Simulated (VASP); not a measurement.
A run of VASP 6.6.1:

The input INCAR:

```
PREC = Accurate ; ENCUT = 600
EDIFF = 1E-6 ; ISMEAR = 0
SIGMA = 0.05 ; LREAL = F
LASPH = T ; NELM = 120
ALGO = Normal ; ISIF = 2
LWAVE = F ; LCHARG = T
GGA = PE ; LELF = T
LVHAR = T ; NBANDS = 19
GGA_COMPAT = F
```

The input KPOINTS:

```
regular mesh
0
Gamma
  6 6 6
```

File POSCAR:

```
BaF2
1.0
    0.0000000000      3.1619873032      3.1619873032
    3.1619873032      0.0000000000      3.1619873032
    3.1619873032      3.1619873032      0.0000000000
Ba F
1 2
Direct
    0.0000000000      0.0000000000      0.0000000000
    0.2500000000      0.2500000000      0.2500000000
    0.7500000000      0.7500000000      0.7500000000
```

Potentials or basis: VASP PAW PBE potentials, release 64 (Ba_sv, F).

Run with:

```console
$ cat potpaw_PBE.64/Ba_sv/POTCAR potpaw_PBE.64/F/POTCAR > POTCAR
$ mpirun -np 1 vasp_std > vasp.out
```

Hardware: 1 thread of Intel Xeon 8259CL, with other jobs on the host.

**Question.** How long does it take, and how much memory?

**Answer.** Wall time 32 s on 1 thread of Intel Xeon 8259CL, with other jobs on the host, peak memory 0.21 GiB. Counts: scf iterations 13, k points 16.
